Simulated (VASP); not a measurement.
# P in VASP: notebook

P is run at these levels: PBEsol; tasks: single point.

Program: VASP 6.6.1. These are calculated values, not measurements. Logs are shortened: lines on timing, memory, paths and dates and some standing lists are left out, and cuts for length are marked.

### Step 1. The cell of the first run

The cell holds a slab with vacuum, 4 atoms: a = 3.186 Å, b = 33.829 Å, c = 4.437 Å, α = 90.00°, β = 90.00°, γ = 90.00°.

### Step 2. Single point, PBEsol (strain -0.0300 x Voigt [1, 1, 0, 0, 0, 0])

File INCAR:

```
  ALGO = Normal
  EDIFF = 1E-6
  ENCUT = 520
  GGA = PS
  ISIF = 2
  ISMEAR = 0
  LASPH = T
  LCHARG = T
  LELF = T
  LREAL = F
  LVHAR = T
  LWAVE = F
  NBANDS = 18
  NELM = 100
  PREC = Accurate
  SIGMA = 0.05
```

File KPOINTS:

```
k-points
0
Gamma
  8 1 6
```

File POSCAR:

```
P
1.0
    3.1858360886      0.0000000000      0.0000000000
    0.0000000000     33.8285046583      0.0000000000
    0.0000000000      0.0000000000      4.4369100789
P
4
Direct
    0.0000000000      0.9696876236      0.5826201292
    0.0000000000      0.0303123764      0.4173798708
    0.5000000000      0.0303123764      0.0826201292
    0.5000000000      0.9696876236      0.9173798708
```

Potentials or basis: VASP PAW PBE potentials, release 64 (P).

The run is started by

```sh
cat potpaw_PBE.64/P/POTCAR > POTCAR
mpirun -np 1 vasp_std > vasp.out
```

OUTCAR:

```text
EDIFF = 1E-6
   ENCUT = 520
   GGA = PS
   ISIF = 2
   ISMEAR = 0
   LASPH = T
   LREAL = F
   NELM = 100
   PREC = Accurate

 ion  position               nearest neighbor table
   1  0.000  0.970  0.583-   2 2.18   4 2.18   4 2.18
   2  0.000  0.030  0.417-   1 2.18   3 2.18   3 2.18
   3  0.500  0.030  0.083-   4 2.18   2 2.18   2 2.18
   4  0.500  0.970  0.917-   3 2.18   1 2.18   1 2.18

  LATTYP: Found a simple orthorhombic cell.
 ALAT       =     3.1858360886
 B/A-ratio  =     1.3926987941
 C/A-ratio  =    10.6184071363

  Lattice vectors:

 A1 = (  -3.1858360886,   0.0000000000,   0.0000000000)
 A2 = (   0.0000000000,   0.0000000000,   4.4369100789)
 A3 = (   0.0000000000,  33.8285046583,   0.0000000000)

Analysis of symmetry for initial positions (statically):
=====================================================================
 Subroutine PRICEL returns:
 Original cell was already a primitive cell.

 Routine SETGRP: Setting up the symmetry group for a
 simple orthorhombic supercell.

 Subroutine GETGRP returns: Found  8 space group operations
 (whereof  4 operations were pure point group operations)
 out of a pool of  8 trial point group operations.

The static configuration has the point symmetry C_2h.
 The point group associated with its full space group is D_2h.

Analysis of symmetry for dynamics (positions and initial velocities):
=====================================================================
 Subroutine PRICEL returns:
 Original cell was already a primitive cell.

 Routine SETGRP: Setting up the symmetry group for a
 simple orthorhombic supercell.

 Subroutine GETGRP returns: Found  8 space group operations
 (whereof  4 operations were pure point group operations)
 out of a pool of  8 trial point group operations.

The dynamic configuration has the point symmetry C_2h.
 The point group associated with its full space group is D_2h.

 Subroutine INISYM returns: Found  8 space group operations
 (whereof  4 operations are pure point group operations),
 and found     1 'primitive' translations

----------------------------------------------------------------------------------------

                                     Primitive cell

  volume of cell :     478.1750

  direct lattice vectors                    reciprocal lattice vectors
     3.185836089  0.000000000  0.000000000     0.313889344  0.000000000  0.000000000
     0.000000000 33.828504658  0.000000000     0.000000000  0.029560869  0.000000000
     0.000000000  0.000000000  4.436910079     0.000000000  0.000000000  0.225382075

  length of vectors
     3.185836089 33.828504658  4.436910079     0.313889344  0.029560869  0.225382075

  position of ions in fractional coordinates (direct lattice)
     0.000000000  0.969687624  0.582620129
     0.000000000  0.030312376  0.417379871
     0.500000000  0.030312376  0.082620129
     0.500000000  0.969687624  0.917379871

  ion indices of the primitive-cell ions
   primitive index   ion index
                 1           1
                 2           2
                 3           3
                 4           4

----------------------------------------------------------------------------------------

 KPOINTS: k-points

Automatic generation of k-mesh.
 Grid dimensions read from file:
 generate k-points for:    8    1    6

 Generating k-lattice:

  Cartesian coordinates                     Fractional coordinates (reciprocal lattice)
     0.039236168  0.000000000  0.000000000     0.125000000  0.000000000  0.000000000
     0.000000000  0.029560869  0.000000000     0.000000000  1.000000000  0.000000000
     0.000000000  0.000000000  0.037563679     0.000000000  0.000000000  0.166666667

  Length of vectors
     0.039236168  0.029560869  0.037563679

  Shift w.r.t. Gamma in fractional coordinates (k-lattice)
     0.000000000  0.000000000  0.000000000

 Subroutine IBZKPT returns following result:
 ===========================================

 Found     20 irreducible k-points:

 Following reciprocal coordinates:
            Coordinates               Weight
  0.000000  0.000000  0.000000      1.000000
  0.125000  0.000000  0.000000      2.000000
  0.250000  0.000000  0.000000      2.000000
  0.375000  0.000000  0.000000      2.000000
  0.500000  0.000000  0.000000      1.000000
  0.000000  0.000000  0.166667      2.000000
[... 12 lines left out ...]
  0.375000  0.000000  0.500000      2.000000
  0.500000  0.000000  0.500000      1.000000
   k-points           NKPTS =     20   k-points in BZ     NKDIM =     20   number of bands    NBANDS=     18
   number of dos      NEDOS =    301   number of ions     NIONS =      4
   total plane-waves  NPLWV = 217728
   dimension x,y,z NGX =    24 NGY =  252 NGZ =   36
   dimension x,y,z NGXF=    48 NGYF=  504 NGZF=   72
   ions per type =               4
   NGX,Y,Z   is equivalent  to a cutoff of  12.52, 12.38, 13.49 a.u.
   NGXF,Y,Z  is equivalent  to a cutoff of  25.05, 24.77, 26.98 a.u.
 SYSTEM =  unknown system
   PREC   = accura    normal or accurate (medium, high low for compatibility)
   ISTART =      0    job   : 0-new  1-cont  2-samecut
   ICHARG =      2    charge: 1-file 2-atom 10-const
   ISPIN  =      1    spin polarized calculation?
   LNONCOLLINEAR =      F non collinear calculations
   LSORBIT =      F    spin-orbit coupling
   LASPH  =      T    aspherical Exc in radial PAW
   ENCUT  =  520.0 eV  38.22 Ry    6.18 a.u.   5.92 62.90  8.25*2*pi/ulx,y,z
   NELM   =    100;   NELMIN=  2; NELMDL= -5     # of ELM steps
   EDIFF  = 0.1E-05   stopping-criterion for ELM
   LREAL  =      F    real-space projection
   EDIFFG = 0.1E-04   stopping-criterion for IOM
   NSW    =      0    number of steps for IOM
   IBRION =     -1    ionic relax: 0-MD 1-quasi-New 2-CG
   NFREE  =      0    steps in history (QN), initial steepest desc. (CG)
   ISIF   =      2    stress and relaxation
   ISYM   =      2    0-nonsym 1-usesym 2-fastsym
   POTIM  = 0.5000    time-step for ionic-motion
   TEBEG  =    0.0;   TEEND  =   0.0 temperature during run
   PSTRESS=    0.0 pullay stress
   NELECT =      20.0000    total number of electrons
   NUPDOWN=      -1.0000    fix difference up-down
   EMIN   =  10.00;   EMAX   =-10.00  energy-range for DOS
   EFERMI =   0.00;   METHOD = LEGACY
   ISMEAR =     0;   SIGMA  =   0.05  broadening in eV -4-tet -1-fermi 0-gaus
   EFERMI_NEDOS =   21; number of points for ismear=-14 and -15
   IALGO  =     38    algorithm
   IMIX   =      4    mixing-type and parameters
     AMIX     =   0.40;   BMIX     =  1.00
     AMIX_MAG =   1.60;   BMIX_MAG =  1.00
  volume/ion in A,a.u.               =     119.54       806.72
  Fermi-wavevector in a.u.,A,eV,Ry     =   0.568272  1.073877  4.393763  0.322933
  Thomas-Fermi vector in A             =   1.607429
   LORBIT       =      0    0 simple, 1 ext, 2 COOP (PROOUT), +10 PAW based schemes
   GGA     = PS    functional components
   LHFCALC =     F    Hartree Fock is set to
   AEXX    =    0.0000 exact exchange contribution
   IVDW    =     0    specifies the selected vdW correction
   LEPSILON=     F    determine dielectric tensor
   LRPA    =     F    only Hartree local field effects (RPA)
 non-spin polarized calculation
 Gauss-broadening in eV      SIGMA  =   0.05
  energy-cutoff  :      520.00
  volume of cell :      478.17
 maximum number of plane-waves:     12932
 NGX is ok and might be reduce to    24

 number of electron      20.0000000 magnetization

 Free energy of the ion-electron system (eV)
  ---------------------------------------------------
  ext. energy  EPLUGINS =         0.00000000
  ---------------------------------------------------
  free energy    TOTEN  =       -22.75153397 eV

  energy without entropy =      -22.75153397  energy(sigma->0) =      -22.75153397

 E-fermi :  -3.0201     XC(G=0):  -1.8699

 val. band max:       -3.2409290797   @ k =   0.1250   0.0000   0.0000
 cond. band min:      -2.4044387085   @ k =   0.0000   0.0000   0.0000
 fundamental gap:      0.8364903712
 Fermi energy:        -3.0201434535

 k-point     1 :       0.0000    0.0000    0.0000
  band No.  band energies     occupation
      1     -18.8958      2.00000
      2     -16.0276      2.00000
      3     -12.6139      2.00000
      4      -9.3345      2.00000
      5      -8.3921      2.00000
      6      -7.6679      2.00000
[... 10 lines left out ...]
     17       1.7690      0.00000
     18       1.9193      0.00000

 k-point     2 :       0.1250    0.0000    0.0000
  band No.  band energies     occupation
      1     -18.6937      2.00000
      2     -15.8180      2.00000
      3     -12.6721      2.00000
      4      -9.1773      2.00000
      5      -8.2072      2.00000
      6      -7.7801      2.00000
[... 10 lines left out ...]
     17       2.0009      0.00000
     18       2.1275      0.00000

 k-point     3 :       0.2500    0.0000    0.0000
  band No.  band energies     occupation
      1     -18.0933      2.00000
      2     -15.1919      2.00000
      3     -13.1386      2.00000
      4      -9.0216      2.00000
      5      -8.8524      2.00000
      6      -8.7493      2.00000
[... 10 lines left out ...]
     17       2.2116      0.00000
     18       2.6932      0.00000

 k-point     4 :       0.3750    0.0000    0.0000
  band No.  band energies     occupation
      1     -17.1162      2.00000
      2     -14.3480      2.00000
      3     -14.1583      2.00000
      4     -10.9708      2.00000
      5      -8.9416      2.00000
      6      -8.2815      2.00000
[... 10 lines left out ...]
     17       3.1959      0.00000
     18       3.2250      0.00000

 k-point     5 :       0.5000    0.0000    0.0000
  band No.  band energies     occupation
      1     -15.8171      2.00000
      2     -15.8171      2.00000
      3     -12.7363      2.00000
      4     -12.7363      2.00000
      5      -8.4052      2.00000
      6      -8.4052      2.00000
[... 10 lines left out ...]
     17       3.5501      0.00000
     18       3.5501      0.00000

 k-point     6 :       0.0000    0.0000    0.1667
  band No.  band energies     occupation
      1     -18.7409      2.00000
      2     -16.2293      2.00000
      3     -12.7549      2.00000
      4      -9.9151      2.00000
      5      -7.6725      2.00000
      6      -7.6337      2.00000
[... 10 lines left out ...]
     17       1.9793      0.00000
     18       2.1618      0.00000

 k-point     7 :       0.1250    0.0000    0.1667
  band No.  band energies     occupation
      1     -18.5398      2.00000
      2     -16.0271      2.00000
      3     -12.7454      2.00000
      4      -9.7906      2.00000
      5      -8.0735      2.00000
      6      -7.6021      2.00000
[... 10 lines left out ...]
     17       1.7534      0.00000
     18       2.2115      0.00000

 k-point     8 :       0.2500    0.0000    0.1667
  band No.  band energies     occupation
      1     -17.9431      2.00000
      2     -15.4375      2.00000
      3     -12.9972      2.00000
      4      -9.7459      2.00000
      5      -9.2367      2.00000
      6      -8.3329      2.00000
[... 10 lines left out ...]
     17       2.6854      0.00000
     18       2.8499      0.00000
[... 145 lines left out ...]
     17       3.0183      0.00000
     18       3.0183      0.00000

 k-point    16 :       0.0000    0.0000    0.5000
  band No.  band energies     occupation
      1     -17.6063      2.00000
      2     -17.6063      2.00000
      3     -12.0543      2.00000
      4     -12.0543      2.00000
      5      -6.4420      2.00000
      6      -6.4420      2.00000
[... 10 lines left out ...]
     17       2.8544      0.00000
     18       2.8544      0.00000

 k-point    17 :       0.1250    0.0000    0.5000
  band No.  band energies     occupation
      1     -17.4118      2.00000
      2     -17.4118      2.00000
      3     -11.9332      2.00000
      4     -11.9332      2.00000
      5      -7.0897      2.00000
      6      -7.0897      2.00000
[... 10 lines left out ...]
     17       3.1455      0.00000
     18       3.1455      0.00000

 k-point    18 :       0.2500    0.0000    0.5000
  band No.  band energies     occupation
      1     -16.8437      2.00000
      2     -16.8437      2.00000
      3     -11.7731      2.00000
      4     -11.7731      2.00000
      5      -8.9282      2.00000
      6      -8.9282      2.00000
[... 10 lines left out ...]
     17       3.5619      0.00000
     18       3.5619      0.00000

 k-point    19 :       0.3750    0.0000    0.5000
  band No.  band energies     occupation
      1     -15.9849      2.00000
      2     -15.9849      2.00000
      3     -12.4424      2.00000
      4     -12.4424      2.00000
      5      -9.3044      2.00000
      6      -9.3044      2.00000
[... 10 lines left out ...]
     17       3.5926      0.00000
     18       3.5926      0.00000

 k-point    20 :       0.5000    0.0000    0.5000
  band No.  band energies     occupation
      1     -15.3530      2.00000
      2     -15.3530      2.00000
      3     -13.2254      2.00000
      4     -13.2254      2.00000
      5      -8.4817      2.00000
      6      -8.4817      2.00000
[... 10 lines left out ...]
     17       3.1301      0.00000
     18       3.1301      0.00000

------------------------ aborting loop because EDIFF is reached ----------------------------------------

  FORCE on cell =-STRESS in cart. coord.  units (eV):
  Direction    XX          YY          ZZ          XY          YZ          ZX
  --------------------------------------------------------------------------------------
  -------------------------------------------------------------------------------------
  Total        3.5255891      2.4986484      1.4713642      0.0000000      0.0000000      0.0000000
  in kB       11.8128700      8.3719934      4.9299660      0.0000000      0.0000000      0.0000000
  external PRESSURE =       8.3716098 kB  Pullay stress =       0.0000000 kB

 VOLUME and BASIS-vectors are now :
 -----------------------------------------------------------------------------
  energy-cutoff  :      520.00
  volume of cell :      478.17
      direct lattice vectors                 reciprocal lattice vectors
     3.185836089  0.000000000  0.000000000     0.313889344  0.000000000  0.000000000
     0.000000000 33.828504658  0.000000000     0.000000000  0.029560869  0.000000000
     0.000000000  0.000000000  4.436910079     0.000000000  0.000000000  0.225382075

 POSITION                                       TOTAL-FORCE (eV/Angst)
 -----------------------------------------------------------------------------------
      0.00000     32.80308      2.58503         0.000000     -0.613396     -0.033283
      0.00000      1.02542      1.85188        -0.000000      0.613396      0.033283
      1.59292      1.02542      0.36658         0.000000      0.613396     -0.033283
      1.59292     32.80308      4.07033         0.000000     -0.613396      0.033283
 -----------------------------------------------------------------------------------
    total drift:                               -0.000000     -0.000000     -0.000000

  FREE ENERGIE OF THE ION-ELECTRON SYSTEM (eV)
  ---------------------------------------------------
  free  energy   TOTEN  =       -22.7515339677 eV

  energy  without entropy=      -22.7515339677  energy(sigma->0) =      -22.75153397
```

Wall time 6.4 min (1 thread of AMD EPYC 7R43 (Zen 3), shared host); peak memory 0.49 GiB.

What came out:

```yaml
Free_energy: -22.7515 eV
Largest_force: 0.614 eV/Å
Band_gap_on_the_k_mesh: 0.84 eV (least direct gap 0.85 eV)
```

Forces on the atoms (eV/Å):
```
P    0.000 -0.613 -0.033
P    0.000  0.613  0.033
P    0.000  0.613 -0.033
P    0.000 -0.613  0.033
```

Levels at points of the mesh, in eV from the valence-band top:
```
           k point  band 8  band 9  band 10  band 11  band 12  band 13
(0.00, 0.00, 0.00)   -1.99   -1.40    -0.02     0.84     1.81     3.22
(0.50, 0.00, 0.00)   -2.86   -2.07    -2.07     1.19     1.19     1.90
(0.00, 0.00, 0.50)   -2.33   -1.17    -1.17     2.52     2.52     3.83
(0.50, 0.00, 0.50)   -4.97   -1.20    -1.20     2.55     2.55     4.05
```

Caveat: the cell differs from its parent crystal (strain -0.0300 x Voigt [1, 1, 0, 0, 0, 0]); there is no dipole correction, which matters where the two faces differ; the PAW data sets were made with another functional, which shifts forces and pressure a little.

### Step 3. Single point, PBEsol (strain -0.0150 x Voigt [1, 1, 0, 0, 0, 0])

File INCAR:

```
PREC = Accurate
ENCUT = 520
EDIFF = 1E-6
ISMEAR = 0
SIGMA = 0.05
LREAL = F
LASPH = T
NELM = 100
ALGO = Normal
ISIF = 2
LWAVE = F
LCHARG = F
GGA = PS
NBANDS = 18
```

File KPOINTS:

```
regular mesh
0
Gamma
  8 1 6
```

Edit POSCAR of step 2 so:

```diff
@@ -2,4 +2,4 @@
 1.0
-    3.1858360886      0.0000000000      0.0000000000
-    0.0000000000     33.8285046583      0.0000000000
+    3.2351015952      0.0000000000      0.0000000000
+    0.0000000000     34.3516258643      0.0000000000
     0.0000000000      0.0000000000      4.4369100789
```

Potentials or basis: VASP PAW PBE potentials, release 64 (P).

The run is started by

```sh
cat potpaw_PBE.64/P/POTCAR > POTCAR
mpirun -np 1 vasp_std > vasp.out
```

It took 6 min on 1 thread of AMD EPYC 7R43 (Zen 3), shared host; peak memory 0.47 GiB.

Results (log left out):

| Quantity | Value |
| --- | --- |
| Free energy | -22.8198 eV |
| Largest force | 0.279 eV/Å |
| Band gap on the k mesh | 0.78 eV |

Forces on the atoms (eV/Å):
```
P    0.000 -0.279 -0.010
P    0.000  0.279  0.010
P    0.000  0.279 -0.010
P    0.000 -0.279  0.010
```

Levels at points of the mesh, in eV from the valence-band top:
```
           k point  band 6  band 7  band 8  band 9  band 10  band 11  band 12  band 13  band 14  band 15
(0.00, 0.00, 0.00)   -4.46   -3.37   -1.94   -1.57     0.00     0.78     1.66     2.97     3.56     4.40
(0.50, 0.00, 0.00)   -5.01   -2.81   -2.81   -2.06    -2.06     1.22     1.22     1.90     1.90     3.72
(0.00, 0.00, 0.50)   -3.16   -2.44   -2.44   -1.10    -1.10     2.31     2.31     3.68     3.68     3.73
(0.50, 0.00, 0.50)   -5.15   -4.94   -4.94   -1.25    -1.25     2.47     2.47     4.16     4.16     5.55
```

Caveat: the cell differs from its parent crystal (strain -0.0150 x Voigt [1, 1, 0, 0, 0, 0]); there is no dipole correction, which matters where the two faces differ; the PAW data sets were made with another functional, which shifts forces and pressure a little.

(Continued in part 2 of 2.)
